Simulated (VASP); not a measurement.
A run of VASP 6.6.1 is set up as follows.

The input POSCAR:

```
Cu
1.0
   -1.4427933200      1.4427933200      1.3760814500
    1.4427933200     -1.4427933200      1.3760814500
    1.4427933200      1.4427933200     -1.3760814500
Cu
1
Direct
    0.0000000000      0.0000000000      0.0000000000
```

The input INCAR.step1:

```
SYSTEM = Cu
PREC = Accurate
ENCUT = 520
ISMEAR = 1
SIGMA = 0.01
LREAL = .FALSE.
LASPH = .TRUE.
NELM = 60
NBANDS = 12
GGA = PE
ALGO = Normal
EDIFF = 1E-4
LWAVE = .TRUE.
LCHARG = .FALSE.
```

INCAR.step2

```
SYSTEM = Cu
PREC = Accurate
ENCUT = 520
EDIFF = 1E-7
ISMEAR = 1
SIGMA = 0.01
LREAL = .FALSE.
LASPH = .TRUE.
NELM = 60
ALGO = Normal
ISIF = 2
LWAVE = .FALSE.
LCHARG = .FALSE.
METAGGA = R2SCAN
LMIXTAU = .TRUE.
NBANDS = 12
ISTART = 1
```

KPOINTS

```
Automatic mesh
0
G
  20 20 20
  0 0 0
```

Potentials or basis: VASP PAW PBE potentials, release 64 (Cu).

Command:

```bash
$ cat potpaw_PBE.64/Cu/POTCAR > POTCAR
$ cp INCAR.step1 INCAR
$ mpirun -np 1 vasp_std > vasp.out
$ cp INCAR.step2 INCAR
$ mpirun -np 1 vasp_std > vasp.out
```

(1) Estimate the band gap on the k mesh.

(2) Estimate the pressure.

Results:

(1) zero (an odd number of electrons rules out a gap without spin polarisation).

(2) 0.9 GPa.

Caveat: the PAW data sets were made with another functional, which shifts forces and pressure a little.

Timing: the r2SCAN single point behind this needed 2.9 min of wall time on one MPI rank of Intel Xeon Platinum 8488C (Sapphire Rapids). The host was shared, so the time is rough.
